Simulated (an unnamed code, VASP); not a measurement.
# Two plane-wave programs on LiCu6Ge6

INCAR

```
  ALGO = Normal
  EDIFF = 1E-6
  ENCUT = 520
  GGA = PE
  ISIF = 2
  ISMEAR = -1
  KPAR = 2
  LASPH = T
  LCHARG = F
  LREAL = F
  LWAVE = F
  NBANDS = 88
  NELM = 100
  PREC = Accurate
  SIGMA = 0.1
```

Contents of KPOINTS:

```
k-points
0
Gamma
  8 8 5
```

File POSCAR:

```
LiCu6Ge6
1.0
    5.2227120000      0.0000000000      0.0000000000
   -2.6113560000      4.5230050000      0.0000000000
    0.0000000000      0.0000000000      7.9965020000
Cu Ge Li
6 6 1
Direct
    0.5000000000      0.0000000000      0.2498000000
    0.5000000000      0.5000000000      0.2498000000
    0.0000000000      0.5000000000      0.2498000000
    0.0000000000      0.5000000000      0.7502000000
    0.5000000000      0.5000000000      0.7502000000
    0.5000000000      0.0000000000      0.7502000000
    0.0000000000      0.0000000000      0.3343000000
    0.0000000000      0.0000000000      0.6657000000
    0.3333000000      0.6667000000      0.5000000000
    0.6666000000      0.3333000000      0.5000000000
    0.3333000000      0.6667000000      0.0000000000
    0.6666000000      0.3333000000      0.0000000000
    0.0000000000      0.0000000000      0.0000000000
```

Input for the unnamed code:

```yaml
crystal:
  lattice:
    - [5.222712, 0.0, 0.0]
    - [-2.611356, 4.523005, 0.0]
    - [0.0, 0.0, 7.996502]
  atoms:
    - { symbol: Cu, position: [0.5, 0.0, 0.2498] }
    - { symbol: Cu, position: [0.5, 0.5, 0.2498] }
    - { symbol: Cu, position: [0.0, 0.5, 0.2498] }
    - { symbol: Cu, position: [0.0, 0.5, 0.7502] }
    - { symbol: Cu, position: [0.5, 0.5, 0.7502] }
    - { symbol: Cu, position: [0.5, 0.0, 0.7502] }
    - { symbol: Ge, position: [0.0, 0.0, 0.3343] }
    - { symbol: Ge, position: [0.0, 0.0, 0.6657] }
    - { symbol: Ge, position: [0.3333, 0.6667, 0.5] }
    - { symbol: Ge, position: [0.6666, 0.3333, 0.5] }
    - { symbol: Li, position: [0.0, 0.0, 0.0] }
    - { symbol: Ge, position: [0.3333, 0.6667, 0.0] }
    - { symbol: Ge, position: [0.6666, 0.3333, 0.0] }
  symmetry: { tolerance: 0.0003 }
kpoints:
  mp_grid: { grid: [8, 8, 5], shift: [0, 0, 0] }
  band_path:
    path:
      - [0.0, 0.0, 0.0]
      - [0.49999985, 2.1e-07, 0.0]
      - [0.33333323, 0.33333364, 0.0]
      - [0.0, 0.0, 0.0]
      - [0.0, 0.0, 0.5]
      - [0.49999985, 2.1e-07, 0.5]
      - [0.33333323, 0.33333364, 0.5]
      - [0.0, 0.0, 0.5]
      - [0.49999985, 2.1e-07, 0.5]
      - [0.49999985, 2.1e-07, 0.0]
      - [0.33333323, 0.33333364, 0.5]
    npoints: 6
magnetization:
  spin_polarized: false
scf:
  occupations: { method: fermi_dirac }
  lower_state_search: "off"
  max_iter: 200
hamiltonian:
  pseudopotentials: { kind: paw }
  xc: pbe
basis:
  ecutwfc: 420
  fft_grid_basis: typed
output:
  forces: true
  stress: true
  eigenvalues: true
  bader: true
  populations: true
  elf: true
  write_potential: true
  volumetric_format: npy
  dos:
    e_range: [-12, 8]
    de: 0.05
    projected: { site_lists: { Cu: [Cu], Ge: [Ge], Li: [Li] } }
checkpoint:
  read: saved_state
```

Alike in both runs: task single point; functional PBE; k mesh 8 × 8 × 5; no spin polarisation.

|  | VASP | unnamed code |
| --- | --- | --- |
| version | VASP 6.6.1 | unnamed code |
| potentials or method | VASP PAW PBE potentials, release 64 (Cu, Ge_d, Li_sv) | PAW plane waves |
| plane-wave cutoff (eV) | 520 | 420 |
| occupations | fermi-dirac, width 0.1 eV | fermi-dirac |
| valence electrons in the cell | 153 | 201 |

|  | VASP | unnamed code | unnamed code less VASP |
| --- | --- | --- | --- |
| rms of the force components (eV/Å) | 0.123 | 0.120 | -0.0024 |

VASP's potentials hold 153 valence electrons a cell and the unnamed code's 201, so a difference there can come from the potentials and not from the codes. The unnamed code's warnings: structure snapped to symmetry.

Noted on VASP's run: the cutoff is under 1.25 times that of the potentials, so the pressure is a little rough.
